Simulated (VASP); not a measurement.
AlRu: single point with PBE

The system is AlRu, a wire with vacuum.

```
Al Ru
1.0
    13.90000    0.00000    0.00000
     0.00000   13.50000    0.00000
     0.00000    0.00000    5.00537
Al Ru
8 8
Direct
  0.32754 0.34546 0.97173
  0.32754 0.65454 0.97173
  0.58741 0.50000 0.94684
  0.50000 0.31003 0.33333
  0.50000 0.68997 0.33333
  0.41259 0.50000 0.71983
  0.67246 0.34546 0.69494
  0.67246 0.65454 0.69494
  0.41479 0.50000 0.22478
  0.34017 0.35596 0.46851
  0.34017 0.64404 0.46851
  0.65983 0.35596 0.19815
  0.65983 0.64404 0.19815
  0.58521 0.50000 0.44189
  0.50000 0.34104 0.83333
  0.50000 0.65896 0.83333
```

```yaml
Program: VASP 6.6.1
Task: single point
Functional: PBE
Potentials_or_basis: VASP PAW PBE potentials, release 64 (Al, Ru_pv)
Cutoff: 400 eV
k_mesh: 1 × 1 × 11
Occupations: fermi-dirac, width 0.05 eV
Spin: no spin polarisation
Dipole_correction: no
Further_INCAR_settings: ALGO = Normal; EDIFF = 1e-06; NBANDS = 82
```

The largest force is 0.048 eV/Å and the band gap on the k mesh is zero (bands 68 and 69 overlap by 0.28 eV).

Forces on the atoms (eV/Å):
```
Al   0.006  0.001  0.004
Al   0.006 -0.001  0.004
Al  -0.005  0.000 -0.001
Al   0.000  0.003  0.000
Al   0.000 -0.003  0.000
Al   0.005  0.000  0.001
Al  -0.006  0.001 -0.004
Al  -0.006 -0.001 -0.004
Ru   0.005  0.000 -0.028
Ru  -0.038 -0.015  0.025
Ru  -0.038  0.015  0.025
Ru   0.038 -0.015 -0.025
Ru   0.038  0.015 -0.025
Ru  -0.005  0.000  0.028
Ru   0.000 -0.028  0.000
Ru   0.000  0.028  0.000
```

Levels at points of the mesh, in eV from the Fermi level:
| k point | band 64 | band 65 | band 66 | band 67 | band 68 | band 69 | band 70 | band 71 | band 72 | band 73 |
| --- | --- | --- | --- | --- | --- | --- | --- | --- | --- | --- |
| (0.00, 0.00, 0.00) | -0.46 | -0.36 | -0.35 | -0.14 | -0.12 | -0.10 | 0.12 | 0.15 | 0.41 | 0.59 |

Run time: 14 min on 1 thread of Intel(R) Xeon(R) Platinum 8488C (Sapphire Rapids), on a shared host, peak memory 0.72 GiB.
